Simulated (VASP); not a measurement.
# Zn36H2O37 in VASP: further runs

Aim: see how the results for Zn36H2O37 move with the level of theory and the settings. Levels: PBE+D3(BJ), LDA, revPBE+D3(BJ). Tasks: single point.

Everything below comes from runs of VASP 6.6.1. Logs are shortened: lines on timing, memory, paths and dates and some standing lists are left out, and cuts for length are marked.

**1. The cell of the first run**

The cell holds a slab with vacuum, 75 atoms: a = 9.750 Å, b = 10.414 Å, c = 22.067 Å, α = 90.00°, β = 90.00°, γ = 90.00°.

**2. Single point, PBE+D3(BJ)**

The input, INCAR:

```
SYSTEM = Zn36H2O37
  ALGO = Normal
  DIPOL = 0.5 0.5 0.271
  EDIFF = 1E-6
  ENCUT = 520
  GGA = PE
  GGA_COMPAT = .FALSE.
  IDIPOL = 3
  ISIF = 2
  ISMEAR = 0
  IVDW = 12
  LASPH = .TRUE.
  LCHARG = .TRUE.
  LDIPOL = .TRUE.
  LELF = .TRUE.
  LREAL = Auto
  LVACPOTAV = .TRUE.
  LVHAR = .TRUE.
  LWAVE = .FALSE.
  NBANDS = 371
  NELM = 120
  NELMDL = -8
  PREC = Accurate
  SIGMA = 0.03
```

The input, KPOINTS:

```
k-points
0
G
  1 1 1
  0 0 0
```

The input, POSCAR:

```
Zn36H2O37
1.0
    9.7500000000      0.0000000000      0.0000000000
    0.0000000000     10.4140000000      0.0000000000
    0.0000000000      0.0000000000     22.0673593120
Zn O H
36 37 2
Direct
    0.1666666700      0.0000000000      0.1132895000
    0.0000000000      0.2500000000      0.1558045100
   -0.0012482300     -0.0002535500      0.2432519700
    0.1651258200      0.2556637200      0.2824705800
    0.1596828600      0.0022056400      0.3713619100
   -0.0004765200      0.2718465400      0.3978036900
    0.1666666700      0.5000000000      0.1132895000
    0.0000000000      0.7500000000      0.1558045100
   -0.0015057700      0.5062472400      0.2429570900
    0.1690341600      0.7512740400      0.2865322200
    0.1655206000      0.5066932800      0.3742189000
   -0.0028487100      0.7667458700      0.4018935900
    0.5000000000      0.0000000000      0.1132895000
    0.3333333300      0.2500000000      0.1558045100
    0.3306310900      0.0040299700      0.2413196000
    0.5004683400      0.2513132400      0.2811283800
    0.5112006500     -0.0018213000      0.3675085700
    0.3355753900      0.2785236600      0.3959956200
    0.5000000000      0.5000000000      0.1132895000
    0.3333333300      0.7500000000      0.1558045100
    0.3330039800      0.5032096500      0.2425683600
    0.5004119700      0.7550396800      0.2784625700
    0.5046635400      0.5072295800      0.3697124200
    0.3489479200      0.7361568700      0.4155753400
    0.8333333300      0.0000000000      0.1132895000
    0.6666666700      0.2500000000      0.1558045100
    0.6713331800      0.0019968800      0.2422421300
    0.8345400200      0.2542490100      0.2831894100
    0.8320025700     -0.0035940900      0.3771894400
    0.6659785300      0.2676074100      0.3975101600
    0.8333333300      0.5000000000      0.1132895000
    0.6666666700      0.7500000000      0.1558045100
    0.6681152500      0.5031109100      0.2426356600
    0.8288150200      0.7515925600      0.2886613000
    0.8301565400      0.5065791600      0.3764133200
    0.6449269300      0.7606635000      0.4177139500
    0.1666666700      0.1885000000      0.1132895000
    0.0000000000      0.4385000000      0.1558045100
    0.0001717300      0.1902798800      0.2431036800
    0.1656917500      0.4453945100      0.2852133200
    0.1691344100      0.1921568300      0.3712767700
   -0.0001890100      0.4476946300      0.4128920700
    0.1666666700      0.6885000000      0.1132895000
    0.0000000000      0.9385000000      0.1558045100
   -0.0012757300      0.6957786500      0.2459467700
    0.1679878800      0.9427953300      0.2855487700
    0.1731345300      0.6988045500      0.3761268100
    0.0026882200      0.9450927100      0.4154968500
    0.5000000000      0.1885000000      0.1132895000
    0.3333333300      0.4385000000      0.1558045100
    0.3311596000      0.1928831600      0.2428693000
    0.5003161800      0.4401074200      0.2823995100
    0.4974322300      0.1886881600      0.3695752200
    0.3364906700      0.4534623100      0.4116937800
    0.5000000000      0.6885000000      0.1132895000
    0.3333333300      0.9385000000      0.1558045100
    0.3295822300      0.6920502600      0.2417931000
    0.4990920600      0.9460151500      0.2814449200
    0.5019484800      0.6935617100      0.3602805100
    0.3355096800      0.9381892400      0.4114824500
    0.8333333300      0.1885000000      0.1132895000
    0.6666666700      0.4385000000      0.1558045100
    0.6688476300      0.1914844900      0.2428733100
    0.8336186200      0.4444517400      0.2861837400
    0.8342664500      0.1890710100      0.3707492900
    0.6634511300      0.4430166600      0.4131827000
    0.8333333300      0.6885000000      0.1132895000
    0.6666666700      0.9385000000      0.1558045100
    0.6708287600      0.6919069800      0.2416976000
    0.8338599900      0.9423620700      0.2865387900
    0.8230592100      0.6971841200      0.3778168000
    0.6639177500      0.9444545200      0.4139187900
    0.4900884400      0.7284776500      0.4806980400
    0.4935202100      0.6427966200      0.4980937500
    0.3441038300      0.9660302500      0.4533367900
```

Potentials or basis: VASP PAW PBE potentials, release 64 (Zn, O, H).

Run with:

```console
> cat potpaw_PBE.64/Zn/POTCAR potpaw_PBE.64/O/POTCAR potpaw_PBE.64/H/POTCAR > POTCAR
> mpirun -np 1 vasp_gam > vasp.out
```

OUTCAR:

```text
SYSTEM = Zn36H2O37
   EDIFF = 1E-6
   ENCUT = 520
   GGA = PE
   ISIF = 2
   ISMEAR = 0
   IVDW = 12
   LASPH = .TRUE.
   LREAL = Auto
   NELM = 120
   NELMDL = -8
   PREC = Accurate
 IVDW          = 12

 ion  position               nearest neighbor table
   1  0.167  0.000  0.113-  37 1.96  56 1.98  44 1.98
   2  0.000  0.250  0.156-  38 1.96  37 1.98  61 1.98  39 2.02
   3  0.999  1.000  0.243-  70 1.96  39 1.98  46 1.99  44 2.03
   4  0.165  0.256  0.282-  39 1.95  51 1.95  40 1.98  41 2.07  18 3.02   6 3.02
   5  0.160  0.002  0.371-  48 1.91  41 1.98  46 1.99  60 2.04  12 3.00
   6  1.000  0.272  0.398-  42 1.86  65 1.92  41 1.94  11 2.98  35 2.99  28 3.00   4 3.02
   7  0.167  0.500  0.113-  43 1.96  50 1.98  38 1.98
   8  0.000  0.750  0.156-  44 1.96  43 1.98  67 1.98  45 2.07
   9  0.998  0.506  0.243-  45 1.97  64 1.98  40 1.98  38 2.05
  10  0.169  0.751  0.287-  57 1.95  45 1.97  46 1.99  47 2.05
  11  0.166  0.507  0.374-  42 1.93  54 1.94  47 2.00  40 2.07  18 2.94   6 2.98
  12  0.997  0.767  0.402-  48 1.88  71 1.92  47 1.94  29 2.93  34 2.99   5 3.00
  13  0.500  0.000  0.113-  49 1.96  56 1.98  68 1.98
  14  0.333  0.250  0.156-  50 1.96  37 1.98  49 1.98  51 2.01
  15  0.331  0.004  0.241-  58 1.96  51 1.97  46 1.97  56 2.01
  16  0.500  0.251  0.281-  63 1.95  51 1.95  52 1.97  53 2.06  18 3.02  30 3.04
  17  0.511  0.998  0.368-  72 1.89  58 1.98  53 1.99  60 2.07  36 3.01
[... 41 lines left out ...]
  59  0.502  0.694  0.360-  22 1.92  23 1.95  24 1.98  36 2.01
  60  0.336  0.938  0.411-  75 0.97   5 2.04  17 2.07  24 2.11
  61  0.833  0.188  0.113-  25 1.96  26 1.98   2 1.98
  62  0.667  0.438  0.156-  26 1.96  31 1.98  19 1.98  33 2.03
  63  0.669  0.191  0.243-  16 1.95  28 1.96  27 1.97  26 2.02
  64  0.834  0.444  0.286-  33 1.97   9 1.98  28 1.98  35 2.09
  65  0.834  0.189  0.371-   6 1.92  30 1.93  29 2.01  28 2.05
  66  0.663  0.443  0.413-  30 1.86  35 1.93  23 1.94
  67  0.833  0.688  0.113-  31 1.96  32 1.98   8 1.98
  68  0.667  0.938  0.156-  32 1.96  25 1.98  13 1.98  27 2.02
  69  0.671  0.692  0.242-  34 1.96  22 1.96  33 1.97  32 1.99
  70  0.834  0.942  0.287-  27 1.96   3 1.96  34 1.99  29 2.08
  71  0.823  0.697  0.378-  12 1.92  35 1.99  34 2.05  36 2.06
  72  0.664  0.944  0.414-  17 1.89  29 1.91  36 1.92
  73  0.490  0.728  0.481-  74 0.97  24 1.99  36 2.08
  74  0.494  0.643  0.498-  73 0.97
  75  0.344  0.966  0.453-  60 0.97

  LATTYP: Found a simple orthorhombic cell.
 ALAT       =     9.7500000000
 B/A-ratio  =     1.0681025641
 C/A-ratio  =     2.2633189038

  Lattice vectors:

 A1 = (   9.7500000000,   0.0000000000,   0.0000000000)
 A2 = (   0.0000000000,  10.4140000000,   0.0000000000)
 A3 = (   0.0000000000,   0.0000000000,  22.0673593120)

Analysis of symmetry for initial positions (statically):
=====================================================================
 Subroutine PRICEL returns:
 Original cell was already a primitive cell.

 Routine SETGRP: Setting up the symmetry group for a
 simple orthorhombic supercell.

[... 259 lines left out ...]
     AMIX     =   0.40;   BMIX     =  1.00
     AMIX_MAG =   1.60;   BMIX_MAG =  1.00
  volume/ion in A,a.u.               =      29.88       201.61
  Fermi-wavevector in a.u.,A,eV,Ry     =   1.087056  2.054238 16.077879  1.181691
  Thomas-Fermi vector in A             =   2.223207
   LORBIT       =      0    0 simple, 1 ext, 2 COOP (PROOUT), +10 PAW based schemes
   GGA     = PE    functional components
   LHFCALC =     F    Hartree Fock is set to
   AEXX    =    0.0000 exact exchange contribution
   IVDW    =    12    specifies the selected vdW correction
   LEPSILON=     F    determine dielectric tensor
   LRPA    =     F    only Hartree local field effects (RPA)
 non-spin polarized calculation
 Gauss-broadening in eV      SIGMA  =   0.03
  energy-cutoff  :      520.00
  volume of cell :     2240.64
 maximum number of plane-waves:     30177
 NGX is ok and might be reduce to    80
   NGX = 37   NGY = 39   NGZ = 83

 dipolmoment           0.000000      0.000000     -0.000045 electrons x Angstroem

 number of electron     655.9999927 magnetization

 dipolmoment           0.000000      0.000000      0.193491 electrons x Angstroem

 Free energy of the ion-electron system (eV)
  ---------------------------------------------------
  ext. energy  EPLUGINS =         0.00000000
  ---------------------------------------------------
  free energy    TOTEN  =      -322.52137512 eV

  energy without entropy =     -322.52137512  energy(sigma->0) =     -322.52137512

 E-fermi :  -2.4639     XC(G=0):  -4.8636

 val. band max:       -2.6428379501   @ k =   0.0000   0.0000   0.0000
 cond. band min:      -1.9527272283   @ k =   0.0000   0.0000   0.0000
 fundamental gap:      0.6901107218
 Fermi energy:        -2.4638881987

 k-point     1 :       0.0000    0.0000    0.0000
  band No.  band energies     occupation
      1     -22.3789      2.00000
      2     -21.1238      2.00000
      3     -20.9405      2.00000
      4     -20.7869      2.00000
      5     -20.6987      2.00000
      6     -20.6962      2.00000
[... 332 lines left out ...]
    339       1.0891      0.00000
    340       1.1891      0.00000
 [bands above 340 left out]

------------------------ aborting loop because EDIFF is reached ----------------------------------------

 Edisp (eV)  -12.43304

 E8    (eV) :    -4.8347

  FORCE on cell =-STRESS in cart. coord.  units (eV):
  Direction    XX          YY          ZZ          XY          YZ          ZX
  --------------------------------------------------------------------------------------
  -------------------------------------------------------------------------------------
  Total      11.55966     5.15461    -3.88335     0.15672    -3.30995     0.03084
  in kB       8.26577     3.68582    -2.77680     0.11206    -2.36679     0.02205
  external pressure =        3.06 kB  Pullay stress =        0.00 kB

 VOLUME and BASIS-vectors are now :
 -----------------------------------------------------------------------------
  energy-cutoff  :      520.00
  volume of cell :     2240.64
      direct lattice vectors                 reciprocal lattice vectors
     9.750000000  0.000000000  0.000000000     0.102564103  0.000000000  0.000000000
     0.000000000 10.414000000  0.000000000     0.000000000  0.096024582  0.000000000
     0.000000000  0.000000000 22.067359312     0.000000000  0.000000000  0.045315798

 POSITION                                       TOTAL-FORCE (eV/Angst)
 -----------------------------------------------------------------------------------
      1.62500      0.00000      2.50000        -0.023993      1.131661      1.061207
      0.00000      2.60350      3.43819        -0.006175     -0.810044     -0.588654
      9.73783     10.41136      5.36793         0.003607     -0.007017     -0.014354
      1.60998      2.66248      6.23338         0.001475      0.000765      0.030832
      1.55691      0.02297      8.19498         0.034564     -0.006074      0.002528
      9.74535      2.83101      8.77848         0.002218     -0.047025      0.036831
[... 67 lines left out ...]
      4.81182      6.69408     10.99161         0.007905     -0.085292      0.058733
      3.35501     10.06024     10.00395         0.006789      0.039965      0.109675
 -----------------------------------------------------------------------------------
    total drift:                               -0.004845      0.021159      0.021643

  FREE ENERGIE OF THE ION-ELECTRON SYSTEM (eV)
  ---------------------------------------------------
  free  energy   TOTEN  =      -334.9544158591 eV

  energy  without entropy=     -334.9544158591  energy(sigma->0) =     -334.95441586

 vacuum level on the upper side and lower side of the slab         2.758         2.413
```

Run time: 1.9 h. Hardware: 1 thread of AMD EPYC 7R13, shared host; peak memory 1.8 GiB.

Results:

```
Free energy                : -334.9544 eV
Largest force              : 1.576 eV/Å
Band gap on the k mesh     : 0.69 eV
Dispersion energy per atom : -0.166 eV
```

Forces on the atoms (eV/Å):
```
Zn  -0.024  1.132  1.061
Zn  -0.006 -0.810 -0.589
Zn   0.004 -0.007 -0.014
Zn   0.001  0.001  0.031
Zn   0.035 -0.006  0.003
Zn   0.002 -0.047  0.037
Zn   0.012  1.142  1.083
Zn  -0.027 -0.880 -0.366
Zn  -0.001 -0.010 -0.021
Zn  -0.005  0.000  0.040
Zn   0.003  0.012 -0.019
Zn   0.004 -0.046  0.033
Zn   0.022  1.128  1.090
Zn  -0.011 -0.745 -0.689
Zn  -0.007 -0.006 -0.012
Zn   0.001 -0.006  0.029
Zn  -0.047 -0.007 -0.001
Zn  -0.008 -0.043  0.031
Zn   0.004  1.130  1.098
Zn  -0.056 -0.821 -0.700
Zn  -0.004 -0.006 -0.014
Zn   0.003  0.012 -0.006
Zn  -0.002 -0.004 -0.019
Zn  -0.037  0.016  0.036
Zn   0.002  1.128  1.071
Zn   0.017 -0.770 -0.643
Zn   0.003 -0.006 -0.011
Zn  -0.001  0.003  0.027
Zn   0.009  0.004 -0.017
Zn  -0.002 -0.050  0.034
Zn  -0.016  1.150  1.069
Zn   0.080 -0.813 -0.679
Zn   0.007 -0.003 -0.015
Zn   0.006 -0.003  0.035
Zn   0.005  0.012 -0.021
Zn   0.029 -0.033  0.035
O   -0.001 -0.532  0.076
O   -0.007  0.222 -0.478
O   -0.001 -0.001 -0.023
O    0.001  0.013  0.022
O    0.006 -0.023 -0.016
O    0.000  0.073  0.074
O   -0.083 -0.517  0.070
O    0.015  0.195 -0.553
O   -0.010  0.021 -0.031
O    0.001  0.002 -0.002
O    0.001 -0.003 -0.017
O    0.001  0.060  0.087
O   -0.007 -0.528  0.099
O   -0.022  0.168 -0.667
O    0.000  0.002 -0.020
O   -0.004  0.004  0.017
O   -0.005 -0.027 -0.010
O    0.008  0.070  0.072
O   -0.008 -0.503  0.067
O   -0.033  0.198 -0.737
O    0.007  0.004 -0.020
O   -0.002 -0.001 -0.013
O    0.022  0.004 -0.031
O   -0.004 -0.034 -0.066
O    0.010 -0.529  0.075
O    0.026  0.156 -0.662
O    0.003  0.001 -0.026
O   -0.001  0.008  0.024
O    0.000 -0.040 -0.021
O   -0.012  0.051  0.080
O    0.087 -0.530  0.051
O    0.026  0.211 -0.690
O   -0.006  0.006 -0.018
O   -0.004  0.009  0.024
O   -0.042  0.005 -0.006
O    0.022  0.023  0.080
O    0.004  0.062  0.011
H    0.008 -0.085  0.059
H    0.007  0.040  0.110
```

Levels at points of the mesh, in eV from the valence-band top:
| k point | band 325 | band 326 | band 327 | band 328 | band 329 | band 330 | band 331 | band 332 |
| --- | --- | --- | --- | --- | --- | --- | --- | --- |
| (0.00, 0.00, 0.00) | -0.34 | -0.23 | -0.21 | 0.00 | 0.69 | 1.79 | 2.26 | 2.69 |

Caveat: the k points lie up to 0.64 Å⁻¹ apart; semilocal functionals underestimate gaps, and a narrow one can read as zero.

**3. Single point, LDA**

The input, INCAR:

```
PREC     = Accurate       # precision mode
ENCUT    = 520            # plane-wave cutoff, eV
EDIFF    = 1E-6           # SCF threshold, eV
ISMEAR   = 0              # smearing method
SIGMA    = 0.03           # smearing width, eV
LREAL    = Auto         
LASPH    = T              # aspherical terms in the spheres
NELM     = 120            # most SCF steps
ALGO     = Normal         # electronic algorithm
ISIF     = 2              # what is computed and relaxed
LWAVE    = F              # write WAVECAR
LCHARG   = F              # write CHGCAR
NBANDS   = 371            # bands
GGA_COMPAT= F            
NELMDL   = -8
```

The input, KPOINTS:

```
regular mesh
0
Gamma
  1 1 1
```

POSCAR is that of step 2.

Potentials or basis: VASP PAW LDA potentials, release 64 (Zn, O, H).

Run with:

```console
> cat potpaw_LDA.64/Zn/POTCAR potpaw_LDA.64/O/POTCAR potpaw_LDA.64/H/POTCAR > POTCAR
> mpirun -np 1 vasp_gam > vasp.out
```

OUTCAR:

```text
PREC = Accurate
   ENCUT = 520
   EDIFF = 1E-6
   ISMEAR = 0
   LREAL = Auto
   LASPH = T
   NELM = 120
   ISIF = 2
   NELMDL = -8

 ion  position               nearest neighbor table
   1  0.167  0.000  0.113-  37 1.96  56 1.98  44 1.98
   2  0.000  0.250  0.156-  38 1.96  37 1.98  61 1.98  39 2.02
   3  0.999  1.000  0.243-  70 1.96  39 1.98  46 1.99  44 2.03
   4  0.165  0.256  0.282-  39 1.95  51 1.95  40 1.98  41 2.07  18 3.02   6 3.02
   5  0.160  0.002  0.371-  48 1.91  41 1.98  46 1.99  60 2.04  12 3.00
   6  1.000  0.272  0.398-  42 1.86  65 1.92  41 1.94  11 2.98  35 2.99  28 3.00   4 3.02
   7  0.167  0.500  0.113-  43 1.96  50 1.98  38 1.98
[... 735 lines left out ...]
  in kB      -30.4590135    -33.0000197    -30.5386148      0.0171891     -2.7474421     -0.0484586
  external PRESSURE =     -31.3325493 kB  Pullay stress =       0.0000000 kB

 VOLUME and BASIS-vectors are now :
 -----------------------------------------------------------------------------
  energy-cutoff  :      520.00
  volume of cell :     2240.64
      direct lattice vectors                 reciprocal lattice vectors
     9.750000000  0.000000000  0.000000000     0.102564103  0.000000000  0.000000000
     0.000000000 10.414000000  0.000000000     0.000000000  0.096024582  0.000000000
     0.000000000  0.000000000 22.067359312     0.000000000  0.000000000  0.045315798

 POSITION                                       TOTAL-FORCE (eV/Angst)
 -----------------------------------------------------------------------------------
      1.62500      0.00000      2.50000        -0.023144      1.311725      1.592447
      0.00000      2.60350      3.43819        -0.005280     -0.773360     -0.639559
      9.73783     10.41136      5.36793         0.001367      0.026859      0.015557
      1.60998      2.66248      6.23338         0.010628      0.001687     -0.010646
      1.55691      0.02297      8.19498        -0.005787     -0.029008      0.022493
      9.74535      2.83101      8.77848        -0.005146      0.119250     -0.292752
[... 67 lines left out ...]
      4.81182      6.69408     10.99161         0.016058     -0.276829      0.115976
      3.35501     10.06024     10.00395         0.039231      0.094052      0.326254
 -----------------------------------------------------------------------------------
    total drift:                               -0.020946     -0.003297      0.014447

  FREE ENERGIE OF THE ION-ELECTRON SYSTEM (eV)
  ---------------------------------------------------
  free  energy   TOTEN  =      -378.1068731654 eV

  energy  without entropy=     -378.1068731654  energy(sigma->0) =     -378.10687317
```

stdout:

```text
POSCAR found type information on POSCAR ZnO H
 POSCAR found :  3 types and      75 ions
 scaLAPACK will be used
 LDA part: xc-table for (Slater(with rela. corr.)+CA(PZ))
 , standard interpolation
 POSCAR, INCAR and KPOINTS ok, starting setup
 FFT: planning ... GRIDC
 FFT: planning ... GRID_SOFT
 FFT: planning ... GRID
 WAVECAR not read
 entering main loop
```

It took 63 min on 1 thread of AMD EPYC 7R13, shared host; peak memory 1.4 GiB.

What came out:

```yaml
Free_energy: -378.1069 eV
Largest_force: 2.091 eV/Å
Band_gap_on_the_k_mesh: 0.66 eV
```

Forces in eV/Å, atoms in the order of the input:
```
Zn  -0.023  1.312  1.592
Zn  -0.005 -0.773 -0.640
Zn   0.001  0.027  0.016
Zn   0.011  0.002 -0.011
Zn  -0.006 -0.029  0.022
Zn  -0.005  0.119 -0.293
Zn   0.012  1.324  1.612
Zn  -0.028 -0.820 -0.452
Zn   0.003  0.016  0.030
Zn  -0.003  0.039 -0.029
Zn   0.017 -0.004  0.061
Zn  -0.002  0.164 -0.288
Zn   0.021  1.309  1.620
Zn  -0.015 -0.709 -0.724
Zn   0.019  0.011  0.011
Zn  -0.004  0.020 -0.004
Zn  -0.001 -0.009  0.051
Zn  -0.010  0.098 -0.282
Zn   0.004  1.312  1.628
Zn  -0.062 -0.791 -0.718
Zn   0.001  0.027 -0.004
Zn   0.005 -0.032  0.093
Zn  -0.018  0.031  0.052
Zn   0.246  0.135 -0.180
Zn   0.002  1.308  1.602
Zn   0.021 -0.734 -0.685
Zn  -0.023  0.024  0.009
Zn  -0.004 -0.001 -0.002
Zn  -0.005 -0.004  0.032
Zn   0.006  0.125 -0.295
Zn  -0.015  1.332  1.599
Zn   0.086 -0.783 -0.698
Zn  -0.002  0.030  0.001
Zn   0.005  0.043 -0.043
Zn   0.000 -0.011  0.055
Zn  -0.229  0.152 -0.219
O    0.001 -0.702  0.580
O   -0.009  0.179 -0.548
O    0.004  0.016  0.022
O    0.006 -0.038 -0.046
O   -0.021  0.098 -0.060
O   -0.002 -0.189 -0.521
O   -0.081 -0.689  0.572
O    0.013  0.147 -0.608
O    0.013 -0.060  0.030
O   -0.017 -0.005 -0.015
O   -0.048 -0.048 -0.029
O   -0.025 -0.192 -0.559
O   -0.007 -0.700  0.597
O   -0.025  0.125 -0.716
O    0.012 -0.009  0.004
O    0.005 -0.008 -0.017
O    0.038  0.110 -0.057
O   -0.022 -0.188 -0.504
O   -0.007 -0.675  0.567
O   -0.039  0.164 -0.768
O    0.025 -0.007  0.000
O    0.027 -0.034  0.002
O   -0.028 -0.050  0.099
O   -0.024 -0.222 -0.689
O    0.008 -0.700  0.578
O    0.031  0.112 -0.711
O   -0.010 -0.003  0.013
O   -0.007 -0.038 -0.070
O   -0.011  0.112 -0.023
O    0.014 -0.164 -0.532
O    0.086 -0.702  0.553
O    0.037  0.169 -0.730
O   -0.034 -0.005  0.010
O   -0.007 -0.031 -0.053
O    0.104 -0.013 -0.063
O   -0.005 -0.189 -0.467
O   -0.053  0.355 -0.802
H    0.016 -0.277  0.116
H    0.039  0.094  0.326
```

Caveat: the k points lie up to 0.64 Å⁻¹ apart; there is no dipole correction, which matters where the two faces differ; semilocal functionals underestimate gaps, and a narrow one can read as zero.

[end of part 1 of 2]
